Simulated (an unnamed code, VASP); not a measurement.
## C: VASP beside the unnamed code

```
CELL_PARAMETERS angstrom
0.00000 1.71942 1.85847
1.71942 0.00000 1.85847
1.71942 1.71942 0.00000
ATOMIC_POSITIONS crystal
C 0.50000 0.50000 0.50000
C 0.75000 0.75000 0.75000
```

Change from the starting cell: strain +e along x and -e along y +0.0000, strain +e along z and -e/2 along x and y +0.0525.

Alike in both runs: task single point; functional LDA; k mesh 12 × 12 × 12; occupations gaussian, width 0.05 eV; no spin polarisation.

|  | VASP | unnamed code |
| --- | --- | --- |
| version | VASP 6.6.1 | unnamed code |
| potentials or method | VASP PAW LDA potentials, release 64 (C), cutoff 520 eV | scalar-relativistic, plane waves, PAW |
| valence electrons in the cell | 8 | 8 |

The unnamed code gave:

| Quantity | Value |
| --- | --- |
| gap on the k mesh at the Fermi level (eV) | 3.22 |
| least direct gap on the mesh (eV) | 4.93 |
| pressure (GPa) | 1.1 |
| traceless stress, the component that is largest in VASP (GPa) | -53.54 |

Task: Which values does VASP return?

Result: gap on the k mesh at the Fermi level (eV): 3.21; least direct gap on the mesh (eV): 4.94; pressure (GPa): 2.8; traceless stress, the component that is largest in VASP (GPa): -53.46.

LDA's correlation is that of Perdew and Zunger in VASP and of Perdew and Wang (1992) in the unnamed code.

Cost of the runs:

|  | VASP | unnamed code |
| --- | --- | --- |
| wall time | not given | 1.1 s |
| run on | 1 core | 1 thread |
| processor | Intel Xeon 8259CL | Arm Neoverse V2 |
| launch command | `mpirun -np 1 vasp_std > vasp.out` | `dft run input.yaml --threads 1 --pin off --max-ram 2048MiB --backend cpu --events-out ev --progress --plain --runs-dir out` |

Each time is that of a single run on a host shared with other jobs, which can slow it. A time includes anything else that the run computed. The unnamed code was a development build.
